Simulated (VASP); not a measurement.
Input of a VASP 6.6.1 run:

File INCAR:

```
SYSTEM = BiTe
ALGO     = Normal         ! electronic algorithm
EDIFF    = 1E-6           ! SCF threshold, eV
ENCUT    = 520            ! plane-wave cutoff, eV
GGA      = PE             ! functional
ISIF     = 2              ! what is computed and relaxed
ISMEAR   = 0              ! smearing method
LASPH    = .TRUE.         ! aspherical terms in the spheres
LCHARG   = .TRUE.         ! write CHGCAR
LELF     = .TRUE.         ! ELF
LREAL    = .FALSE.        ! projectors in reciprocal space
LVHAR    = .TRUE.       
LWAVE    = .FALSE.        ! write WAVECAR
NBANDS   = 18             ! bands
NELM     = 80             ! most SCF steps
PREC     = Accurate       ! precision mode
SIGMA    = 0.15           ! smearing width, eV
```

File KPOINTS:

```
k-points
0
G
  14 14 14
  0 0 0
```

POSCAR

```
BiTe
1.0
    0.0000000000      2.8260328034      4.2390492051
    2.8260328034      0.0000000000      4.2390492051
    2.8260328034      2.8260328034      0.0000000000
Bi Te
1 1
Direct
    0.0000000000      0.0000000000      0.0000000000
    0.5000000000      0.5000000000      0.5000000000
```

Potentials or basis: VASP PAW PBE potentials, release 64 (Bi_d, Te).

The run is started by

```bash
$ cat potpaw_PBE.64/Bi_d/POTCAR potpaw_PBE.64/Te/POTCAR > POTCAR
$ mpirun -np 1 vasp_std > vasp.out
```

Estimate the band gap on the k mesh.

zero (an odd number of electrons rules out a gap without spin polarisation).

Estimate the pressure.

15.4 GPa.

Stress tensor (GPa, compression positive):
```
23.62  0.00  0.00
 0.00 23.62  0.00
 0.00  0.00 -1.17
```

Caveat: the stress differs along the axes, from -1 to 24 GPa; spin-orbit coupling is left out, which moves the levels of the heavy elements; an odd number of electrons without spin polarisation forces a metal; a magnetic or distorted state may lie lower.

The PBE single point behind this (2 atoms in its input) took 2.7 min on one MPI rank of AMD EPYC 9R45 (Zen 5). The host was shared with other jobs.
